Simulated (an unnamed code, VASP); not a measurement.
**B2Ru3 in VASP and in the unnamed code**

```xyz
5
Lattice="4.6921 0.0000 0.0000 0.0000 4.6921 0.0000 0.0000 0.0000 4.0664" Properties=species:S:1:pos:R:3 pbc="T T T"
B     0.0000    2.3460    0.0000
B     2.3460    0.0000    0.0000
Ru    0.0000    0.0000    2.0332
Ru    0.0000    2.3460    2.0332
Ru    2.3460    0.0000    2.0332
```

Alike in both runs: functional PBE; k mesh 4 × 4 × 5; occupations gaussian, width 0.2 eV; no spin polarisation.

The unnamed code relaxed the structure, and its values are those at the end. VASP's run is a single point on that final structure, the one shown.

```csv
,VASP,unnamed code
version,VASP 6.6.1,unnamed code
potentials or method,"VASP PAW PBE potentials, release 64 (B, Ru_pv)","scalar-relativistic, plane waves, PAW"
plane-wave cutoff (eV),500,420
valence electrons in the cell,48,54
```

|  | VASP | unnamed code | unnamed code less VASP |
| --- | --- | --- | --- |
| gap on the k mesh at the Fermi level (eV) | none | none | - |
| pressure (GPa) | 0.1 | 0.0 | -0.07 |

A gap of «none» marks a metal or a gap that the smearing closes. VASP's potentials hold 48 valence electrons a cell and the unnamed code's 54, so a difference there can come from the potentials and not from the codes.

Run times:

|  | VASP | unnamed code |
| --- | --- | --- |
| wall time | not given | 27 s |
| run on | 1 core | 1 thread |
| processor | Intel Xeon 8259CL | Intel Xeon Platinum 8259CL (Skylake/Cascade Lake) |
| launch command | `mpirun -np 1 vasp_std > vasp.out` | `dft run input.yaml --threads 1 --pin off --max-ram 2560MiB --backend cpu --events-out ev --progress --plain --runs-dir out` |

Each time is that of a single run on a shared host, so it is rough. The unnamed code's time covers its whole relaxation, of 10 steps. The unnamed code was a development build. These times show the scale of the cost.
